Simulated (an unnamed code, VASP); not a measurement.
## Two plane-wave programs on ScCdC4N4

```
CELL_PARAMETERS angstrom
7.99800 0.00000 0.00000
0.00000 7.99800 0.00000
0.00000 0.00000 3.71673
ATOMIC_POSITIONS crystal
Sc 0.50000 0.50000 0.00000
Cd 0.00000 0.00000 0.00000
C 0.20468 0.79532 0.00000
C 0.79532 0.20468 0.00000
C 0.20468 0.20468 0.00000
C 0.79532 0.79532 0.00000
N 0.30814 0.69186 0.00000
N 0.69186 0.30814 0.00000
N 0.30814 0.30814 0.00000
N 0.69186 0.69186 0.00000
```

Alike in both runs: functional PBE; k mesh 6 × 6 × 10; occupations gaussian, width 0.1 eV; no spin polarisation.

The unnamed code relaxed the structure, and its values are those at the end. VASP's run is a single point on that final structure, the one shown.

|  | VASP | unnamed code |
| --- | --- | --- |
| version | VASP 6.6.1 | unnamed code |
| potentials or method | VASP PAW PBE potentials, release 64 (Sc_sv, Cd, C, N) | scalar-relativistic, plane waves, PAW |
| plane-wave cutoff (eV) | 520 | 420 |
| valence electrons in the cell | 59 | 67 |

|  | VASP | unnamed code | unnamed code less VASP |
| --- | --- | --- | --- |
| gap on the k mesh at the Fermi level (eV) | none | none | - |
| pressure (GPa) | 0.5 | 0.0 | -0.48 |
| rms of the force components (eV/Å) | 0.184 | 0.001 | -0.1827 |

A gap of «none» marks a metal or a gap that the smearing closes. One of these differences is far larger than is usual between the two programs; its cause wasn't traced. VASP's potentials hold 59 valence electrons a cell and the unnamed code's 67, so a difference there can come from the potentials and not from the codes.

Noted on VASP's run: the standard files for N, O and F lose accuracy on very short bonds.

Cost of the runs:

- unnamed code: 226 s of wall time on 1 thread of an Intel Xeon Platinum 8488C (Sapphire Rapids), started by `dft run input.yaml --threads 1 --pin off --max-ram 2560MiB --backend cpu --events-out ev --progress --plain --runs-dir out`.

Each time is that of a single run on a host shared with other jobs, which can slow it. The unnamed code's time covers its whole relaxation, of 6 steps. The unnamed code was a development build. These times show the scale of the cost.
